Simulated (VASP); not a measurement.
Write the native input for VASP 6.6.1 that does the following.

```
Task                   : relaxation of cell and atoms
Functional             : PBE
Potentials or basis    : VASP PAW PBE potentials, release 64 (Ba_sv, Ta_pv, O)
Cutoff                 : 600 eV
k mesh                 : 4 × 4 × 4
Occupations            : gaussian, width 0.1 eV
Spin                   : no spin polarisation
Dipole correction      : no
Further INCAR settings : ALGO = Normal; EDIFF = 1e-06; IBRION = 2; EDIFFG = -0.04; NSW = 90; ISIF = 3
```

The structure of BaTa3O2 lies in POSCAR:

```
BaTa3O2
1.0
    4.5877796950      0.0000000000      0.0000000000
    0.0000000000      4.5877796950      0.0000000000
    0.0000000000      0.0000000000      5.1793992932
Ba Ta O
1 3 2
Direct
    0.0000000000      0.0000000000      0.0000000000
    0.5000000000      0.5000000000      0.0000000000
    0.0000000000      0.5000000000      0.5229161197
    0.5000000000      0.0000000000      0.4770838803
    0.0000000000      0.5000000000      0.8998627786
    0.5000000000      0.0000000000      0.1001372214
```

The cell was generated, and may not be a known phase.

These files were run (other wordings do the same):

INCAR

```
ALGO = Normal ; EDIFF = 1E-6
EDIFFG = -0.04 ; ENCUT = 600
GGA = PE ; IBRION = 2
ISIF = 3 ; ISMEAR = 0
LASPH = T ; LCHARG = F
LREAL = F ; LWAVE = F
NELM = 60 ; NSW = 90
PREC = Accurate ; SIGMA = 0.1
```

KPOINTS

```
k-points
0
Gamma
  4 4 4
```

Potentials or basis: VASP PAW PBE potentials, release 64 (Ba_sv, Ta_pv, O).

The run is started by

```console
$ cat potpaw_PBE.64/Ba_sv/POTCAR potpaw_PBE.64/Ta_pv/POTCAR potpaw_PBE.64/O/POTCAR > POTCAR
$ mpirun -np 1 vasp_std > vasp.out
```

Results of the run:

The relaxed volume is 18.65 Å³/atom. The relaxed cell is a = 4.634 Å, b = 4.634 Å, c = 5.210 Å, α = 90.00°, β = 90.00°, γ = 90.00°. The space group after relaxing (to 0.1 Å) is P-4m2 (No. 115), the energy gained by relaxing is 4.8 meV/atom and the ionic steps are 6. The pressure after relaxing is 0.0 GPa, the largest force after relaxing is 0.038 eV/Å and the band gap on the k mesh is zero (an odd number of electrons rules out a gap without spin polarisation).

Caveat: spin-orbit coupling is left out, which moves the levels of the heavy elements.

It took 5.2 min on 1 thread of Intel(R) Xeon(R) Platinum 8488C (Sapphire Rapids), with other jobs on the host, peak memory 0.31 GiB.
